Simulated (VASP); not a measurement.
Set up this calculation in VASP 6.6.1, as the native input.

```
Task                   : single point
Functional             : PBE
Potentials or basis    : VASP PAW PBE potentials, release 64 (Cs_sv, Pd, C)
Cutoff                 : 520 eV
k mesh                 : 3 × 3 × 3
Occupations            : fermi-dirac, width 0.05 eV
Spin                   : no spin polarisation
Dipole correction      : no
Further INCAR settings : ALGO = Normal; EDIFF = 1e-06; NBANDS = 22
```

The structure of CsPdC2 lies in POSCAR:

```
CsPdC2
1.0
    2.8117880000      4.8943910000     -0.1099100000
   -2.8387420000      4.9099530000     -0.0757000000
   -0.0322270000     -0.1009490000      5.3725000000
Cs Pd C
1 1 2
Direct
    0.6643320817      0.6602933205      0.7371953362
    0.0057536916      0.9930299064      1.0017829227
    0.9792258973      0.0096689449      0.3735993778
    0.0093703152      1.0163653609      0.6132219170
```

These files were run (other wordings do the same):

INCAR

```
SYSTEM = CsPdC2
ALGO = Normal ; EDIFF = 1E-6
ENCUT = 520 ; GGA = PE
GGA_COMPAT = .FALSE. ; ISIF = 2
ISMEAR = -1 ; LASPH = .TRUE.
LCHARG = .FALSE. ; LREAL = .FALSE.
LWAVE = .FALSE. ; NBANDS = 22
NELM = 120 ; PREC = Accurate
SIGMA = 0.05
```

KPOINTS

```
k-points
0
G
  3 3 3
  0 0 0
```

Potentials or basis: VASP PAW PBE potentials, release 64 (Cs_sv, Pd, C).

Run with:

```sh
$ cat potpaw_PBE.64/Cs_sv/POTCAR potpaw_PBE.64/Pd/POTCAR potpaw_PBE.64/C/POTCAR > POTCAR
$ mpirun -np 1 vasp_std > vasp.out
```

It gave:

```yaml
Pressure: -2.1 GPa
Largest_force: 0.895 eV/Å
Band_gap_on_the_k_mesh: zero (an odd number of electrons rules out a gap without spin polarisation)
```

Caveat: the k points lie up to 0.43 Å⁻¹ apart, too coarse for converged energies and pressures of a metal; spin-orbit coupling is left out, which moves the levels of the heavy elements; an odd number of electrons without spin polarisation forces a metal; a magnetic or distorted state may lie lower.

It took 88 s on 1 thread of Intel Xeon 8259CL, on a shared host, peak memory 0.27 GiB.
